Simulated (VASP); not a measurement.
Fe:

```
CELL_PARAMETERS angstrom
0.00000 1.80578 1.80578
1.80578 0.00000 1.80578
1.80578 1.80578 0.00000
ATOMIC_POSITIONS crystal
Fe 0.00000 0.00000 0.00000
```

```yaml
Program: VASP 6.6.1
Task: relaxation of cell and atoms
Functional: RPBE
Potentials_or_basis: VASP PAW PBE potentials, release 64 (Fe)
Cutoff: 600 eV
k_mesh: 15 × 15 × 15
Occupations: fermi-dirac, width 0.1 eV
Spin: no spin polarisation
```

At the start: pressure -23.2 GPa; volume 11.78 Å³/atom.

Task: How do energy, volume and symmetry change on relaxing?

Result: Over 7 steps the energy falls by 105.8 meV/atom and the volume is 10.47 Å³/atom (-11.1 %); space group Fm-3m (No. 225, to 0.05 Å).

Step by step:
| step | energy change (eV) | largest force (eV/Å) | pressure (GPa) | volume (Å³) |
| --- | --- | --- | --- | --- |
| 1 | 0.0000 | 0.0000 | -23.22 | 11.78 |
| 2 | 0.0861 | 0.0000 | 51.18 | 9.10 |
| 3 | -0.1057 | 0.0000 | -0.96 | 10.51 |
| 4 | -0.1058 | 0.0000 | -0.18 | 10.48 |
| 5 | -0.1058 | 0.0000 | 0.44 | 10.46 |
| 6 | -0.1058 | 0.0000 | -0.53 | 10.50 |
| 7 | -0.1058 | 0.0000 | 0.03 | 10.47 |

Final structure:
```
Fe
1.0
     0.00000    1.73654    1.73654
     1.73654    0.00000    1.73654
     1.73654    1.73654    0.00000
Fe
1
Direct
  0.00000 0.00000 0.00000
```

Caveat: the PAW data sets were made with another functional, which shifts forces and pressure a little; the run has no spin polarisation.

Run time: the RPBE cell relaxation behind this took 2 min on one MPI rank of AMD EPYC 7R13. The command was `mpirun -np 1 vasp_std > vasp.out`. The host was shared with other jobs.
